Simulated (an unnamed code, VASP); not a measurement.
**C: VASP beside the unnamed code**

The input INCAR:

```
SYSTEM = C
PREC = Accurate
ENCUT = 520
EDIFF = 1E-6
ISMEAR = -1
SIGMA = 0.02
LREAL = .False.
LASPH = .True.
NELM = 80
ALGO = Normal
ISIF = 2
LWAVE = .False.
LCHARG = .False.
LDIPOL = .True.
IDIPOL = 3
DIPOL = 0.5 0.5 0.500
NBANDS = 21
```

The input KPOINTS:

```
Automatic mesh
0
Gamma
  14 14 1
  0 0 0
```

Contents of POSCAR:

```
C
1.0
    2.4973237396      0.0000000000      0.0000000000
   -1.2486618698      2.1627458000      0.0000000000
    0.0000000000      0.0000000000     15.6544000000
C
6
Direct
    0.0000000000      0.0000000000      0.2874588277
    0.3333333333      0.6666666667      0.2874893311
    0.3333333333      0.6666666667      0.4999571741
    0.6666666667      0.3333333333      0.5000406610
    0.6666666667      0.3333333333      0.7125105790
    0.0000000000      0.0000000000      0.7125411723
```

Input for the unnamed code:

```yaml
crystal:
  lattice:
    - [2.4973237396, 0.0, 0.0]
    - [-1.2486618698, 2.1627458, 0.0]
    - [0.0, 0.0, 15.6544]
  atoms:
    - { symbol: C, position: [0.0, 0.0, 0.2874588277] }
    - { symbol: C, position: [0.3333333333, 0.6666666667, 0.2874893311] }
    - { symbol: C, position: [0.3333333333, 0.6666666667, 0.4999571741] }
    - { symbol: C, position: [0.6666666667, 0.3333333333, 0.500040661] }
    - { symbol: C, position: [0.6666666667, 0.3333333333, 0.712510579] }
    - { symbol: C, position: [0.0, 0.0, 0.7125411723] }
kpoints:
  mp_grid: { grid: [14, 14, 1] }
scf:
  occupations: { method: fermi_dirac, width: 0.02 }
hamiltonian:
  xc: lda
  pseudopotentials: { kind: paw }
output:
  forces: true
  stress: true
  eigenvalues: true
efield:
  axis: 3
  amplitude: 0
  dipole_correction: true
```

Alike in both runs: task single point; functional LDA; k mesh 14 × 14 × 1; occupations fermi-dirac, width 0.02 eV; no spin polarisation.

```csv
,VASP,unnamed code
version,VASP 6.6.1,unnamed code
potentials or method,"VASP PAW LDA potentials, release 64 (C)","PAW with the unnamed code's default frozen-core files, scalar-relativistic"
plane-wave cutoff (eV),520,420
valence electrons in the cell,24,24
```

```tsv
	VASP	unnamed code	unnamed code less VASP
gap on the k mesh at the Fermi level (eV)	0.84	0.84	+0.001
```

LDA's correlation is that of Perdew and Zunger in VASP and of Perdew and Wang (1992) in the unnamed code. The unnamed code's warnings: vacuum density over bound.

Time and hardware:

|  | VASP | unnamed code |
| --- | --- | --- |
| wall time | not given | 1.7 s |
| run on | 1 core | 2 threads |
| processor | AMD EPYC 7R13 (Zen 3) | Intel Xeon Platinum 8488C (Sapphire Rapids) |
| launch command | `mpirun -np 1 vasp_std > vasp.out` | `dft run input.yaml --threads 2 --pin off --max-ram 4096MiB --backend cpu --events-out ev --progress --plain --runs-dir out` |

Each time is that of a single run on a shared host, so it is rough. A time includes anything else that the run computed. The unnamed code was a development build.
